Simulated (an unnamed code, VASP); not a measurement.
## PtS2: VASP beside the unnamed code

```
Pt S
1.0
     3.53800    0.00000    0.00000
    -1.76900    3.06400    0.00000
     0.00000    0.00000   29.68496
Pt S
1 2
Cartesian
  0.0000 0.0000 9.0000
  0.0000 2.0427 10.2397
  1.7690 1.0213 7.7603
```

Alike in both runs: task single point; functional PBE; k mesh 12 × 12 × 1; occupations fermi-dirac, width 0.02 eV; no spin polarisation.

```csv
,VASP,unnamed code
version,VASP 6.6.1,unnamed code
potentials or method,"VASP PAW PBE potentials, release 64 (Pt, S)","plane waves, PAW"
plane-wave cutoff (eV),520,420
valence electrons in the cell,22,30
```

The unnamed code gave:

| Property | Result |
| --- | --- |
| gap on the k mesh at the Fermi level (eV) | 1.83 |
| rms of the force components (eV/Å) | 0.058 |

Q: Which values does VASP return?

A: gap on the k mesh at the Fermi level (eV): 1.83; rms of the force components (eV/Å): 0.040.

Atom by atom the forces differ by 0.019 eV/Å (rms over components). VASP's potentials hold 22 valence electrons a cell and the unnamed code's 30, so a difference there can come from the potentials and not from the codes.

Neither program's run includes spin-orbit coupling.

Time and hardware:

- unnamed code: 3.9 s of wall time on 2 threads of an AMD EPYC 7R13 (Zen 3), started by `dft run input.yaml --threads 2 --pin off --max-ram 20275MiB --backend cpu --events-out ev --progress --plain --runs-dir out`.

Each run was timed once on a host shared with other jobs, which can slow it. A time includes anything else that the run computed. The unnamed code was a development build. These times show the scale of the cost.
